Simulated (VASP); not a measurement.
# Fe3Ir (Pm-3m) in VASP: single point with PBE

Aim: the single point of Fe3Ir with PBE.

Everything below comes from runs of VASP 6.6.1. Logs are shortened: lines on timing, memory, paths and dates and some standing lists are left out, and cuts for length are marked.

### Step 1. The cell of the first run

Symmetry: Pm-3m, No. 221, cubic system. Conventional cell: a = 3.766 Å, b = 3.766 Å, c = 3.766 Å, α = 90.00°, β = 90.00°, γ = 90.00°. Fe (site symmetry 4/mmm) has 8 Fe at 2.66 Å and 4 Ir at 2.66 Å within 3.5 Å. Ir (site symmetry m-3m) has 12 Fe at 2.66 Å within 3.5 Å.

### Step 2. Single point, PBE

File INCAR:

```
SYSTEM = Fe3Ir
ALGO = Normal
EDIFF = 1E-6
ENCUT = 600
GGA = PE
GGA_COMPAT = .False.
ISIF = 2
ISMEAR = -1
LASPH = .True.
LCHARG = .True.
LELF = .True.
LREAL = .False.
LVHAR = .True.
LWAVE = .False.
NBANDS = 24
NELM = 120
PREC = Accurate
SIGMA = 0.0655
```

File KPOINTS:

```
k-points
0
Gamma
  9 9 9
  0 0 0
```

File POSCAR:

```
Fe3Ir
1.0
    3.7658910000      0.0000000000      0.0000000000
    0.0000000000      3.7658910000      0.0000000000
    0.0000000000      0.0000000000      3.7658910000
Fe Ir
3 1
Direct
    0.0000000000      0.5000000000      0.5000000000
    0.5000000000      0.0000000000      0.5000000000
    0.5000000000      0.5000000000      0.0000000000
    0.0000000000      0.0000000000      0.0000000000
```

Potentials or basis: VASP PAW PBE potentials, release 64 (Fe, Ir).

Launch:

```sh
cat potpaw_PBE.64/Fe/POTCAR potpaw_PBE.64/Ir/POTCAR > POTCAR
mpirun -np 1 vasp_std > vasp.out
```

OUTCAR:

```text
SYSTEM = Fe3Ir
   EDIFF = 1E-6
   ENCUT = 600
   GGA = PE
   ISIF = 2
   ISMEAR = -1
   LASPH = .True.
   LREAL = .False.
   NELM = 120
   PREC = Accurate

 ion  position               nearest neighbor table
   1  0.000  0.500  0.500-   2 2.66   3 2.66   4 2.66   3 2.66   4 2.66   2 2.66   4 2.66   4 2.66
                             2 2.66   3 2.66   3 2.66   2 2.66
   2  0.500  0.000  0.500-   1 2.66   3 2.66   4 2.66   3 2.66   4 2.66   1 2.66   3 2.66   3 2.66
                             1 2.66   4 2.66   4 2.66   1 2.66
   3  0.500  0.500  0.000-   1 2.66   2 2.66   4 2.66   1 2.66   2 2.66   2 2.66   4 2.66   2 2.66
                             1 2.66   4 2.66   1 2.66   4 2.66
   4  0.000  0.000  0.000-   1 2.66   2 2.66   3 2.66   1 2.66   2 2.66   1 2.66   3 2.66   1 2.66
                             2 2.66   3 2.66   2 2.66   3 2.66

  LATTYP: Found a simple cubic cell.
 ALAT       =     3.7658910000

  Lattice vectors:

 A1 = (   3.7658910000,   0.0000000000,   0.0000000000)
 A2 = (   0.0000000000,   3.7658910000,   0.0000000000)
 A3 = (   0.0000000000,   0.0000000000,   3.7658910000)

Analysis of symmetry for initial positions (statically):
=====================================================================
 Subroutine PRICEL returns:
 Original cell was already a primitive cell.

 Routine SETGRP: Setting up the symmetry group for a
 simple cubic supercell.

 Subroutine GETGRP returns: Found 48 space group operations
 (whereof 48 operations were pure point group operations)
 out of a pool of 48 trial point group operations.

The static configuration has the point symmetry O_h .

Analysis of symmetry for dynamics (positions and initial velocities):
=====================================================================
 Subroutine PRICEL returns:
 Original cell was already a primitive cell.

 Routine SETGRP: Setting up the symmetry group for a
 simple cubic supercell.

 Subroutine GETGRP returns: Found 48 space group operations
 (whereof 48 operations were pure point group operations)
 out of a pool of 48 trial point group operations.

The dynamic configuration has the point symmetry O_h .

 Subroutine INISYM returns: Found 48 space group operations
 (whereof 48 operations are pure point group operations),
 and found     1 'primitive' translations

----------------------------------------------------------------------------------------

                                     Primitive cell

  volume of cell :      53.4076

  direct lattice vectors                    reciprocal lattice vectors
     3.765891000  0.000000000  0.000000000     0.265541408  0.000000000  0.000000000
     0.000000000  3.765891000  0.000000000     0.000000000  0.265541408  0.000000000
     0.000000000  0.000000000  3.765891000     0.000000000  0.000000000  0.265541408

  length of vectors
     3.765891000  3.765891000  3.765891000     0.265541408  0.265541408  0.265541408

  position of ions in fractional coordinates (direct lattice)
     0.000000000  0.500000000  0.500000000
     0.500000000  0.000000000  0.500000000
     0.500000000  0.500000000  0.000000000
     0.000000000  0.000000000  0.000000000

  ion indices of the primitive-cell ions
   primitive index   ion index
                 1           1
                 2           2
                 3           3
                 4           4

----------------------------------------------------------------------------------------

 KPOINTS: k-points

Automatic generation of k-mesh.
 Grid dimensions read from file:
 generate k-points for:    9    9    9

 Generating k-lattice:

  Cartesian coordinates                     Fractional coordinates (reciprocal lattice)
     0.029504601  0.000000000  0.000000000     0.111111111  0.000000000  0.000000000
     0.000000000  0.029504601  0.000000000     0.000000000  0.111111111  0.000000000
     0.000000000  0.000000000  0.029504601     0.000000000  0.000000000  0.111111111

  Length of vectors
     0.029504601  0.029504601  0.029504601

  Shift w.r.t. Gamma in fractional coordinates (k-lattice)
     0.000000000  0.000000000  0.000000000

 Subroutine IBZKPT returns following result:
 ===========================================

 Found     35 irreducible k-points:

 Following reciprocal coordinates:
            Coordinates               Weight
  0.000000  0.000000  0.000000      1.000000
  0.111111  0.000000  0.000000      6.000000
  0.222222  0.000000  0.000000      6.000000
  0.333333  0.000000  0.000000      6.000000
  0.444444  0.000000  0.000000      6.000000
  0.111111  0.111111  0.000000     12.000000
[... 16 lines left out ...]
  0.333333  0.333333  0.111111     24.000000
  0.444444  0.333333  0.111111     48.000000
 [... further k-points ...]
   k-points           NKPTS =     35   k-points in BZ     NKDIM =     35   number of bands    NBANDS=     24
   number of dos      NEDOS =    301   number of ions     NIONS =      4
   total plane-waves  NPLWV =  27000
   dimension x,y,z NGX =    30 NGY =   30 NGZ =   30
   dimension x,y,z NGXF=    60 NGYF=   60 NGZF=   60
   ions per type =               3   1
   NGX,Y,Z   is equivalent  to a cutoff of  13.24, 13.24, 13.24 a.u.
   NGXF,Y,Z  is equivalent  to a cutoff of  26.49, 26.49, 26.49 a.u.
 SYSTEM =  Fe3Ir
   PREC   = accura    normal or accurate (medium, high low for compatibility)
   ISTART =      0    job   : 0-new  1-cont  2-samecut
   ICHARG =      2    charge: 1-file 2-atom 10-const
   ISPIN  =      1    spin polarized calculation?
   LNONCOLLINEAR =      F non collinear calculations
   LSORBIT =      F    spin-orbit coupling
   LASPH  =      T    aspherical Exc in radial PAW
   ENCUT  =  600.0 eV  44.10 Ry    6.64 a.u.   7.52  7.52  7.52*2*pi/ulx,y,z
   NELM   =    120;   NELMIN=  2; NELMDL= -5     # of ELM steps
   EDIFF  = 0.1E-05   stopping-criterion for ELM
   LREAL  =      F    real-space projection
   EDIFFG = 0.1E-04   stopping-criterion for IOM
   NSW    =      0    number of steps for IOM
   IBRION =     -1    ionic relax: 0-MD 1-quasi-New 2-CG
   NFREE  =      0    steps in history (QN), initial steepest desc. (CG)
   ISIF   =      2    stress and relaxation
   ISYM   =      2    0-nonsym 1-usesym 2-fastsym
   POTIM  = 0.5000    time-step for ionic-motion
   TEBEG  =    0.0;   TEEND  =   0.0 temperature during run
   PSTRESS=    0.0 pullay stress
   NELECT =      33.0000    total number of electrons
   NUPDOWN=      -1.0000    fix difference up-down
   EMIN   =  10.00;   EMAX   =-10.00  energy-range for DOS
   EFERMI =   0.00;   METHOD = LEGACY
   ISMEAR =    -1;   SIGMA  =   0.07  broadening in eV -4-tet -1-fermi 0-gaus
   EFERMI_NEDOS =   21; number of points for ismear=-14 and -15
   IALGO  =     38    algorithm
   IMIX   =      4    mixing-type and parameters
     AMIX     =   0.40;   BMIX     =  1.00
     AMIX_MAG =   1.60;   BMIX_MAG =  1.00
  volume/ion in A,a.u.               =      13.35        90.10
  Fermi-wavevector in a.u.,A,eV,Ry     =   1.394371  2.634979 26.453413  1.944271
  Thomas-Fermi vector in A             =   2.517927
   LORBIT       =      0    0 simple, 1 ext, 2 COOP (PROOUT), +10 PAW based schemes
   GGA     = PE    functional components
   LHFCALC =     F    Hartree Fock is set to
   AEXX    =    0.0000 exact exchange contribution
   IVDW    =     0    specifies the selected vdW correction
   LEPSILON=     F    determine dielectric tensor
   LRPA    =     F    only Hartree local field effects (RPA)
 non-spin polarized calculation
  energy-cutoff  :      600.00
  volume of cell :       53.41
 maximum number of plane-waves:      1804
 NGX is ok and might be reduce to    30

 number of electron      33.0000011 magnetization

 Free energy of the ion-electron system (eV)
  ---------------------------------------------------
  ext. energy  EPLUGINS =         0.00000000
  ---------------------------------------------------
  free energy    TOTEN  =       -32.43196443 eV

  energy without entropy =      -32.32441305  energy(sigma->0) =      -32.37818874

 E-fermi :   5.8356     XC(G=0): -12.8272

 val. band max:        5.8299584929   @ k =   0.3333   0.2222   0.0000
 cond. band min:       5.8385528956   @ k =   0.4444   0.4444   0.0000
 fundamental gap:      0.0085944027
 Fermi energy:         5.8355567837

 k-point     1 :       0.0000    0.0000    0.0000
  band No.  band energies     occupation
      1      -2.5512      2.00000
      2       0.7644      2.00000
      3       0.7644      2.00000
      4       1.7265      2.00000
      5       1.7265      2.00000
      6       1.7265      2.00000
[... 16 lines left out ...]
     23       8.3942      0.00000
     24       8.3942      0.00000

 k-point     2 :       0.1111    0.0000    0.0000
  band No.  band energies     occupation
      1      -2.3974      2.00000
      2       0.8411      2.00000
      3       0.8518      2.00000
      4       1.7757      2.00000
      5       1.7901      2.00000
      6       1.7901      2.00000
[... 16 lines left out ...]
     23       9.1289      0.00000
     24       9.1289      0.00000

 k-point     3 :       0.2222    0.0000    0.0000
  band No.  band energies     occupation
      1      -1.9516      2.00000
      2       1.0495      2.00000
      3       1.0567      2.00000
      4       1.9133      2.00000
      5       1.9767      2.00000
      6       1.9767      2.00000
[... 16 lines left out ...]
     23      10.3776      0.00000
     24      10.3776      0.00000

 k-point     4 :       0.3333    0.0000    0.0000
  band No.  band energies     occupation
      1      -1.2739      2.00000
      2       1.1568      2.00000
      3       1.3183      2.00000
      4       2.1030      2.00000
      5       2.2652      2.00000
      6       2.2652      2.00000
[... 16 lines left out ...]
     23      11.7516      0.00000
     24      11.7516      0.00000

 k-point     5 :       0.4444    0.0000    0.0000
  band No.  band energies     occupation
      1      -0.5604      2.00000
      2       0.9045      2.00000
      3       1.5189      2.00000
      4       2.2603      2.00000
      5       2.5617      2.00000
      6       2.5617      2.00000
[... 16 lines left out ...]
     23      13.1275      0.00000
     24      13.1275      0.00000

 k-point     6 :       0.1111    0.1111    0.0000
  band No.  band energies     occupation
      1      -2.2454      2.00000
      2       0.9191      2.00000
      3       0.9382      2.00000
      4       1.8138      2.00000
      5       1.8493      2.00000
      6       1.8611      2.00000
[... 16 lines left out ...]
     23       8.6323      0.00000
     24       9.6533      0.00000
[... 379 lines left out ...]
 k-point    21 :       0.3333    0.2222    0.1111
  band No.  band energies     occupation
      1      -0.6204      2.00000
      2       1.4595      2.00000
      3       1.6895      2.00000
      4       2.2132      2.00000
      5       2.2989      2.00000
      6       2.6010      2.00000
[... 16 lines left out ...]
     23       9.5978      0.00000
     24      11.6340      0.00000

 k-point    22 :       0.4444    0.2222    0.1111
  band No.  band energies     occupation
      1       0.0723      2.00000
      2       1.1482      2.00000
      3       1.9386      2.00000
      4       2.1945      2.00000
      5       2.4044      2.00000
      6       2.8805      2.00000
[... 16 lines left out ...]
     23      10.5159      0.00000
     24      11.5052      0.00000

 k-point    23 :       0.3333    0.3333    0.1111
  band No.  band energies     occupation
      1      -0.0520      2.00000
      2       1.5128      2.00000
      3       1.8659      2.00000
      4       2.2956      2.00000
      5       2.5852      2.00000
      6       2.6287      2.00000
[... 16 lines left out ...]
     23       8.5006      0.00000
     24      11.1584      0.00000

 k-point    24 :       0.4444    0.3333    0.1111
  band No.  band energies     occupation
      1       0.5807      2.00000
      2       1.2500      2.00000
      3       1.9856      2.00000
      4       2.2584      2.00000
      5       2.5491      2.00000
      6       3.0437      2.00000
[... 16 lines left out ...]
     23       9.0742      0.00000
     24      10.1316      0.00000

 [... further k-points ...]

------------------------ aborting loop because EDIFF is reached ----------------------------------------

  FORCE on cell =-STRESS in cart. coord.  units (eV):
  Direction    XX          YY          ZZ          XY          YZ          ZX
  --------------------------------------------------------------------------------------
  -------------------------------------------------------------------------------------
  Total      -10.6967132    -10.6967132    -10.6967132      0.0000000     -0.0000000      0.0000000
  in kB     -320.8911194   -320.8911194   -320.8911194      0.0000000     -0.0000000      0.0000000
  external PRESSURE =    -320.8911194 kB  Pullay stress =       0.0000000 kB

 VOLUME and BASIS-vectors are now :
 -----------------------------------------------------------------------------
  energy-cutoff  :      600.00
  volume of cell :       53.41
      direct lattice vectors                 reciprocal lattice vectors
     3.765891000  0.000000000  0.000000000     0.265541408  0.000000000  0.000000000
     0.000000000  3.765891000  0.000000000     0.000000000  0.265541408  0.000000000
     0.000000000  0.000000000  3.765891000     0.000000000  0.000000000  0.265541408

 POSITION                                       TOTAL-FORCE (eV/Angst)
 -----------------------------------------------------------------------------------
      0.00000      1.88295      1.88295         0.000000      0.000000      0.000000
      1.88295      0.00000      1.88295         0.000000      0.000000      0.000000
      1.88295      1.88295      0.00000         0.000000      0.000000      0.000000
      0.00000      0.00000      0.00000         0.000000      0.000000      0.000000
 -----------------------------------------------------------------------------------
    total drift:                                0.000000      0.000000     -0.000000

  FREE ENERGIE OF THE ION-ELECTRON SYSTEM (eV)
  ---------------------------------------------------
  free  energy   TOTEN  =       -32.4319644297 eV

  energy  without entropy=      -32.3244130510  energy(sigma->0) =      -32.37818874
```

It took 46 s on 1 thread of Intel Xeon (Emerald Rapids), shared host; peak memory 0.21 GiB.

What came out:

| Item | Value |
| --- | --- |
| Free energy | -32.4320 eV |
| Pressure | -32.1 GPa |
| Band gap on the k mesh | zero (an odd number of electrons rules out a gap without spin polarisation) |

Caveat: the cell stands under tension; spin-orbit coupling is left out, which moves the levels of the heavy elements; the run has no spin polarisation. Spin polarisation is off, so any magnetic state and its effect on volume and gap are missing.
